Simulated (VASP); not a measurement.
# Co (Pm-3n) in VASP: notebook, part 2 of 2

VASP 6.6.1. The steps go on from the part before.

### 4 Relaxation of cell and atoms, BLYP

This run uses another cell than the first one, of 11.07 Å³/atom.

INCAR

```
PREC = Accurate
ENCUT = 600
EDIFF = 1E-7
ISMEAR = -1
SIGMA = 0.1
LREAL = False
LASPH = True
NELM = 60
ALGO = Normal
ISIF = 3
LWAVE = False
LCHARG = False
GGA = B5
ALDAX = 1.0
AGGAX = 1.0
AGGAC = 1.0
ALDAC = 0.0
IBRION = 2
NSW = 80
EDIFFG = -0.01
```

KPOINTS

```
Automatic mesh
0
Gamma
  6 6 6
```

POSCAR

```
Co
1.0
    4.4578576470      0.0000000000      0.0000000000
    0.0000000000      4.4578576470      0.0000000000
    0.0000000000      0.0000000000      4.4578576470
Co
8
Direct
    0.0000000000      0.0000000000      0.0000000000
    0.5000000000      0.5000000000      0.5000000000
    0.2500000000      0.0000000000      0.5000000000
    0.7500000000      0.0000000000      0.5000000000
    0.5000000000      0.2500000000      0.0000000000
    0.5000000000      0.7500000000      0.0000000000
    0.0000000000      0.5000000000      0.2500000000
    0.0000000000      0.5000000000      0.7500000000
```

Potentials or basis: VASP PAW PBE potentials, release 64 (Co).

Run with:

```
> cat potpaw_PBE.64/Co/POTCAR > POTCAR
> mpirun -np 1 vasp_std > vasp.out
```

OUTCAR:

```text
PREC = Accurate
   ENCUT = 600
   EDIFF = 1E-7
   ISMEAR = -1
   LREAL = False
   LASPH = True
   NELM = 60
   ISIF = 3
   GGA = B5
   IBRION = 2
   NSW = 80
   EDIFFG = -0.01

 ion  position               nearest neighbor table
   1  0.000  0.000  0.000-   3 2.49   4 2.49   5 2.49   6 2.49   7 2.49   8 2.49   3 2.49   4 2.49
                             7 2.49   8 2.49   5 2.49   6 2.49
   2  0.500  0.500  0.500-   3 2.49   4 2.49   5 2.49   6 2.49   7 2.49   8 2.49   5 2.49   6 2.49
                             3 2.49   4 2.49   7 2.49   8 2.49
   3  0.250  0.000  0.500-   4 2.23   4 2.23   1 2.49   1 2.49   2 2.49   2 2.49   8 2.73   7 2.73
                             8 2.73   7 2.73   6 2.73   5 2.73   5 2.73   6 2.73
   4  0.750  0.000  0.500-   3 2.23   3 2.23   1 2.49   1 2.49   2 2.49   2 2.49   8 2.73   7 2.73
                             8 2.73   7 2.73   6 2.73   5 2.73   5 2.73   6 2.73
   5  0.500  0.250  0.000-   6 2.23   6 2.23   1 2.49   2 2.49   2 2.49   1 2.49   8 2.73   7 2.73
                             7 2.73   8 2.73   3 2.73   4 2.73   3 2.73   4 2.73
   6  0.500  0.750  0.000-   5 2.23   5 2.23   1 2.49   2 2.49   2 2.49   1 2.49   8 2.73   7 2.73
                             7 2.73   8 2.73   3 2.73   4 2.73   3 2.73   4 2.73
   7  0.000  0.500  0.250-   8 2.23   8 2.23   1 2.49   2 2.49   1 2.49   2 2.49   3 2.73   4 2.73
                             5 2.73   3 2.73   4 2.73   6 2.73   5 2.73   6 2.73
   8  0.000  0.500  0.750-   7 2.23   7 2.23   1 2.49   2 2.49   1 2.49   2 2.49   3 2.73   4 2.73
                             5 2.73   3 2.73   4 2.73   6 2.73   5 2.73   6 2.73

  LATTYP: Found a simple cubic cell.
 ALAT       =     4.4578576470

  Lattice vectors:

[... 185 lines left out ...]
  ---------------------------------------------------
  free energy    TOTEN  =       -45.86100961 eV

  energy without entropy =      -45.00650902  energy(sigma->0) =      -45.43375932

------------------------ aborting loop because EDIFF is reached ----------------------------------------

  FORCE on cell =-STRESS in cart. coord.  units (eV):
  Direction    XX          YY          ZZ          XY          YZ          ZX
  --------------------------------------------------------------------------------------
  -------------------------------------------------------------------------------------
  Total        0.2176824      0.2176824      0.2176824      0.0000000     -0.0000000     -0.0000000
  in kB        3.9369091      3.9369091      3.9369091      0.0000000     -0.0000000     -0.0000000
  external PRESSURE =       3.9369091 kB  Pullay stress =       0.0000000 kB
[... 71 lines left out ...]
--------------------------------------- Ionic step        3  -------------------------------------------

 number of electron      71.9999931 magnetization

 Free energy of the ion-electron system (eV)
  ---------------------------------------------------
  ext. energy  EPLUGINS =         0.00000000
  ---------------------------------------------------
  free energy    TOTEN  =       -45.86121944 eV

  energy without entropy =      -45.00459927  energy(sigma->0) =      -45.43290935

 E-fermi :  10.3030     XC(G=0): -12.6778

 val. band max:       10.2955000632   @ k =   0.5000   0.3333   0.1667
 cond. band min:      10.3065642169   @ k =   0.5000   0.5000   0.0000
 fundamental gap:      0.0110641538
 Fermi energy:        10.3029711114

 k-point     1 :       0.0000    0.0000    0.0000
  band No.  band energies     occupation
      1       1.8110      2.00000
      2       5.8178      2.00000
      3       5.8178      2.00000
      4       6.5046      2.00000
      5       6.8374      2.00000
      6       6.8374      2.00000
[... 944 lines left out ...]
  FREE ENERGIE OF THE ION-ELECTRON SYSTEM (eV)
  ---------------------------------------------------
  free  energy   TOTEN  =       -45.8612194382 eV

  energy  without entropy=      -45.0045992658  energy(sigma->0) =      -45.43290935

 reached required accuracy - stopping structural energy minimisation
```

Wall time 4.5 min (1 thread of Intel Xeon Platinum 8488C (Sapphire Rapids), shared host); peak memory 0.24 GiB.

Results:

* Free energy: -45.8612 eV
* Relaxed volume: 11.10 Å³/atom
* Relaxed cell: a = 4.461 Å, b = 4.461 Å, c = 4.461 Å, α = 90.00°, β = 90.00°, γ = 90.00°
* Space group after relaxing (to 0.1 Å): Pm-3n (No. 223)
* Energy gained by relaxing: 0.0 meV/atom
* Ionic steps: 3
* Pressure after relaxing: 0.0 GPa
* Band gap on the k mesh: zero (bands 36 and 37 overlap by 0.21 eV)

Step by step:
```tsv
step	energy change (eV)	largest force (eV/Å)	pressure (GPa)	volume (Å³)
1	0.0000	0.0000	0.39	88.59
2	0.0000	0.0000	-0.43	88.94
3	-0.0002	0.0000	0.00	88.76
```

Final structure:
```
Co
1.0
     4.46076    0.00000    0.00000
     0.00000    4.46076    0.00000
     0.00000    0.00000    4.46076
Co
8
Direct
  0.00000 0.00000 0.00000
  0.50000 0.50000 0.50000
  0.25000 0.00000 0.50000
  0.75000 0.00000 0.50000
  0.50000 0.25000 0.00000
  0.50000 0.75000 0.00000
  0.00000 0.50000 0.25000
  0.00000 0.50000 0.75000
```

Caveat: the PAW data sets were made with another functional, which shifts forces and pressure a little; the run has no spin polarisation.

### 5 Overview

```csv
task,cell,k mesh,cutoff (eV),gap on the mesh (eV),pressure (GPa)
single point,"a = 4.463 Å, 8 atoms",6 × 6 × 6,520,none,-0.2
single point,"a = 4.463 Å, 8 atoms",8 × 8 × 8,520,none,-0.1
relaxation of cell and atoms,"relaxed from a = 4.458 Å, 8 atoms",6 × 6 × 6,600,none,0.0
```

Alike in all rows: level BLYP; potentials or basis VASP PAW PBE potentials, release 64 (Co); no spin polarisation; smearing fermi-dirac 0.1 eV.

Caveats: the PAW data sets were made with another functional, which shifts forces and pressure a little; the run has no spin polarisation.

Total energies depend on the potentials used, so only differences within one code and one set of settings carry meaning.
